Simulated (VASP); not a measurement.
## B16CN16O2: single point with PBE+D3(BJ)

B16CN16O2, a slab with vacuum:

```
B N C O
1.0
    10.04000    0.00000    0.00000
    -5.02000    8.69490    0.00000
     0.00000    0.00000   12.00000
B N C O
16 16 1 2
Direct
  0.00183 0.01058 0.07508
  0.00182 0.26059 0.07518
  0.00174 0.51054 0.07475
  0.00174 0.76057 0.07460
  0.25183 0.01065 0.07424
  0.25180 0.26058 0.07490
  0.25184 0.51056 0.07471
  0.25163 0.76050 0.07378
  0.50178 0.01076 0.07426
  0.50175 0.26058 0.07443
  0.50175 0.51055 0.07474
  0.50178 0.76042 0.07473
  0.75180 0.01057 0.07515
  0.75178 0.26062 0.07497
  0.75174 0.51056 0.07494
  0.75177 0.76053 0.07510
  0.16846 0.09390 0.07478
  0.16846 0.34392 0.07503
  0.16845 0.59392 0.07439
  0.16844 0.84389 0.07399
  0.41845 0.09393 0.07360
  0.41845 0.34391 0.07467
  0.41845 0.59391 0.07428
  0.41841 0.84393 0.07477
  0.66842 0.09389 0.07498
  0.66845 0.34390 0.07478
  0.66844 0.59391 0.07494
  0.66841 0.84389 0.07514
  0.91844 0.09390 0.07526
  0.91844 0.34390 0.07509
  0.91845 0.59391 0.07485
  0.91844 0.84390 0.07501
  0.35804 0.82798 0.34499
  0.36764 0.71653 0.34765
  0.34836 0.93941 0.34303
```

* Program: VASP 6.6.1
* Task: single point
* Functional: PBE
* Dispersion: D3(BJ)
* Potentials or basis: VASP PAW PBE potentials, release 64 (B, N, C, O)
* Cutoff: 520 eV
* k mesh: 1 × 1 × 1
* Occupations: fermi-dirac, width 0.05 eV
* Spin: no spin polarisation
* Dipole correction: no
* Further INCAR settings: LREAL = Auto; ALGO = Normal; EDIFF = 1e-06; NBANDS = 95; NELMDL = -8

- Largest force: 0.632 eV/Å
- Band gap on the k mesh: 5.32 eV
- Dispersion energy per atom: -0.076 eV

Forces in eV/Å, atoms in the order of the input:
```
B    0.001  0.001  0.000
B    0.001  0.000  0.001
B   -0.001 -0.001  0.000
B   -0.001 -0.001  0.000
B    0.000  0.002  0.000
B    0.001  0.000  0.001
B    0.001 -0.001  0.000
B   -0.002 -0.001 -0.002
B   -0.001  0.004 -0.001
B   -0.001  0.000  0.000
B    0.000 -0.001  0.000
B    0.002 -0.002 -0.001
B    0.000  0.000  0.000
B   -0.001  0.001  0.000
B   -0.001 -0.001  0.000
B    0.000 -0.001  0.000
N   -0.001  0.000  0.000
N   -0.001  0.001 -0.001
N   -0.001  0.001 -0.002
N    0.000  0.000  0.001
N    0.000 -0.001 -0.001
N   -0.001  0.001  0.000
N   -0.001  0.001  0.001
N   -0.001  0.000  0.002
N    0.000 -0.001  0.000
N    0.000  0.001  0.000
N    0.000  0.001  0.000
N   -0.001  0.000  0.000
N   -0.001  0.000 -0.001
N    0.000  0.001 -0.001
N    0.000  0.001  0.000
N    0.000  0.000  0.000
C    0.006 -0.005 -0.001
O    0.354 -0.522  0.017
O   -0.352  0.524 -0.014
```

Levels at points of the mesh, in eV from the valence-band top:
```
           k point  band 70  band 71  band 72  band 73  band 74  band 75
(0.00, 0.00, 0.00)    -0.01     0.00     0.00     5.32     5.65     5.68
```

Run time: 14 min on 1 thread of Intel(R) Xeon(R) Processor (Emerald Rapids), with other jobs on the host, peak memory 1 GiB.

Caveat: the k points lie up to 0.72 Å⁻¹ apart; there is no dipole correction, which matters where the two faces differ.
